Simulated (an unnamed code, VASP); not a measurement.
Two plane-wave programs on ZnF2

INCAR

```
SYSTEM = ZnF2
PREC = Accurate ; ENCUT = 600
EDIFF = 1E-7 ; ISMEAR = 0
SIGMA = 0.02 ; LREAL = .FALSE.
LASPH = .TRUE. ; NELM = 120
ALGO = Normal ; ISIF = 3
LWAVE = .FALSE. ; LCHARG = .FALSE.
GGA = PE ; IBRION = 2
NSW = 100 ; EDIFFG = -0.005
GGA_COMPAT = .FALSE. ; NELMIN = 4
```

File KPOINTS:

```
regular mesh
0
G
  6 6 8
  0 0 0
```

File POSCAR:

```
ZnF2
1.0
    4.7038000000      0.0000000000      0.0000000000
    0.0000000000      4.7038000000      0.0000000000
    0.0000000000      0.0000000000      3.1336000000
Zn F
2 4
Direct
    0.0000000000      0.0000000000      0.0000000000
    0.5000000000      0.5000000000      0.5000000000
    0.3035000000      0.3035000000      0.0000000000
    0.1965000000      0.8035000000      0.5000000000
    0.6965000000      0.6965000000      0.0000000000
    0.8035000000      0.1965000000      0.5000000000
```

Input for the unnamed code:

```yaml
crystal:
  lattice:
    - [4.7038, 0.0, 0.0]
    - [0.0, 4.7038, 0.0]
    - [0.0, 0.0, 3.1336]
  atoms:
    - { symbol: Zn, position: [0.0, 0.0, 0.0] }
    - { symbol: Zn, position: [0.5, 0.5, 0.5] }
    - { symbol: F, position: [0.3035, 0.3035, 0.0] }
    - { symbol: F, position: [0.1965, 0.8035, 0.5] }
    - { symbol: F, position: [0.6965, 0.6965, 0.0] }
    - { symbol: F, position: [0.8035, 0.1965, 0.5] }
basis:
  ecutwfc: 420
kpoints:
  mp_grid: { grid: [6, 6, 8] }
hamiltonian:
  xc: pbe
scf:
  occupations: { method: gaussian, width: 0.02 }
output:
  forces: true
  stress: true
  eigenvalues: true
relax:
  adjacent_minimum: "off"
  f_tol: 0.005
  max_steps: 80
  cell: { stress_tol: 0.05 }
```

Alike in both runs: task relaxation of cell and atoms; functional PBE; k mesh 6 × 6 × 8; occupations gaussian, width 0.02 eV; no spin polarisation.

```csv
,VASP,unnamed code
version,VASP 6.6.1,unnamed code
potentials or method,"VASP PAW PBE potentials, release 64 (Zn, F)","scalar-relativistic, plane waves, PAW"
plane-wave cutoff (eV),600,420
valence electrons in the cell,52,52
```

The unnamed code gave:

```
gap on the k mesh at the Fermi level, each at its own relaxed structure (eV)  : 3.52
relaxed volume (Å³/atom)                                                      : 12.19
relaxed length of the cell vector where the two differ most in proportion (Å) : 3.175
```

Q: What did VASP give for the same quantities?

A: gap on the k mesh at the Fermi level, each at its own relaxed structure (eV): 3.44; relaxed volume (Å³/atom): 12.24; relaxed length of the cell vector where the two differ most in proportion (Å): 3.184.

Cost of the runs:

|  | unnamed code | VASP |
| --- | --- | --- |
| wall time | 25 s | not given |
| run on | 4 threads | 1 core |
| processor | Intel Xeon Platinum 8259CL (Skylake/Cascade Lake) | AMD EPYC 9R45 (Zen 5) |
| launch command | `dft run input.yaml --threads 4 --pin off --max-ram 9216MiB --backend cpu --events-out ev --progress --plain --runs-dir out` | `mpirun -np 1 vasp_std > vasp.out` |

Each time is that of a single run on a shared host, so it is rough. The unnamed code's time covers its whole relaxation, of 9 steps. The unnamed code was a development build. These times show the scale of the cost.
